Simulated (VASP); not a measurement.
Write the native input for VASP 6.6.1 that does the following.

| Property | Result |
| --- | --- |
| Task | single point |
| Functional | PBEsol |
| Potentials or basis | VASP PAW PBE potentials, release 64 (H, Li_sv) |
| Cutoff | 650 eV |
| k mesh | 4 × 4 × 1 |
| Occupations | fermi-dirac, width 0.05 eV |
| Spin | collinear spin |
| Starting moments | [0.25, 0.25, 0.25, 0.25, 0.25, 0.25, 0.25, 0.25, 0.25, 0.25, 0.25, 0.25, 0.25, 0.25, 0.25, 0.25] μB |
| Dipole correction | no |
| Further INCAR settings | ALGO = Normal; EDIFF = 1e-06; NBANDS = 34; NELMDL = -8 |

The structure of LiH lies in POSCAR:

```
LiH
1.0
    1.9899850000      1.9899850000      0.0000000000
   -1.9899850000      1.9899850000      0.0000000000
    0.0000000000      0.0000000000     26.9298920000
H Li
8 8
Direct
    0.5056470000      0.4993470000      0.2424570000
    0.4870500000      0.4953400000      0.3909010000
    0.5058110000      0.5023000000      0.5368750000
    0.4963790000      0.4937400000      0.6844890000
    0.9912310000      0.9960020000      0.3156480000
    0.0021630000      0.0058290000      0.4633470000
    0.0084250000      0.0018750000      0.6103400000
    0.9940130000      0.0084170000      0.7591080000
    0.0079810000      0.9981330000      0.2408560000
    0.9926750000      0.9916850000      0.3893830000
    0.9997010000      0.9914290000      0.5373150000
    0.9868290000      0.9995000000      0.6839070000
    0.5034540000      0.5093070000      0.3155920000
    0.4872480000      0.4870360000      0.4626400000
    0.4956220000      0.5007420000      0.6102930000
    0.5018730000      0.5181680000      0.7590720000
```

These files were run (other wordings do the same):

INCAR

```
SYSTEM = LiH
PREC = Accurate
ENCUT = 650
EDIFF = 1E-6
ISMEAR = -1
SIGMA = 0.05
LREAL = .FALSE.
LASPH = .TRUE.
NELM = 200
ALGO = Normal
ISIF = 2
LWAVE = .FALSE.
LCHARG = .FALSE.
ISPIN = 2
MAGMOM = 0.25 0.25 0.25 0.25 0.25 0.25 0.25 0.25 0.25 0.25 0.25 0.25 0.25 0.25 0.25 0.25
LORBIT = 11
GGA = PS
NBANDS = 34
GGA_COMPAT = .FALSE.
NELMDL = -8
```

KPOINTS

```
Automatic mesh
0
G
  4 4 1
  0 0 0
```

Potentials or basis: VASP PAW PBE potentials, release 64 (H, Li_sv).

The run is started by

```bash
$ cat potpaw_PBE.64/H/POTCAR potpaw_PBE.64/Li_sv/POTCAR > POTCAR
$ mpirun -np 1 vasp_std > vasp.out
```

Results of the run:

| Quantity | Value |
| --- | --- |
| Largest force | 0.255 eV/Å |
| Band gap on the k mesh | 1.90 eV (least direct gap 2.37 eV) |
| Net moment | 0.00 μB per cell |
| Valence electrons inside the program's atomic spheres | H 0.53, 0.54 (each value once); Li 2.08, 2.09, 2.10 (each value once) |

Caveat: the k points lie up to 0.56 Å⁻¹ apart; there is no dipole correction, which matters where the two faces differ; the PAW data sets were made with another functional, which shifts forces and pressure a little.

It took 11 min on 1 thread of Intel(R) Xeon(R) Platinum 8259CL CPU @ 2.50GHz (Skylake/Cascade Lake) (shared host), peak memory 0.49 GiB.
